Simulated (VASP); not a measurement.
A run of VASP 6.6.1:

The input INCAR:

```
SYSTEM = Ti
  PREC = Accurate
  ENCUT = 500
  EDIFF = 1E-7
  ISMEAR = -1
  SIGMA = 0.08
  LREAL = .False.
  LASPH = .True.
  NELM = 120
  ALGO = Normal
  ISIF = 4
  LWAVE = .False.
  LCHARG = .False.
  GGA = PS
  IBRION = 2
  NSW = 50
  EDIFFG = -0.005
  GGA_COMPAT = .False.
  NELMIN = 4
```

File KPOINTS:

```
Automatic mesh
0
Gamma
  17 17 9
  0 0 0
```

Contents of POSCAR:

```
Ti
1.0
    2.1378531122      0.0000000000      0.0000000000
   -1.0689265561      1.8514351047      0.0000000000
    0.0000000000      0.0000000000      3.3823210394
Ti
2
Direct
    0.3333333333      0.6666666667      0.2500000000
    0.6666666667      0.3333333333      0.7500000000
```

Potentials or basis: VASP PAW PBE potentials, release 64 (Ti_sv).

The run is started by

```sh
$ cat potpaw_PBE.64/Ti_sv/POTCAR > POTCAR
$ mpirun -np 1 vasp_std > vasp.out
```

Hardware: 1 thread of Intel Xeon 8481C, with other jobs on the host.

Task: Estimate the wall time of this run.

Result: It took 3.1 min on 1 thread of Intel Xeon 8481C, on a shared host, peak memory 0.15 GiB. Counts: scf iterations 84, k points 165, ion steps 8.
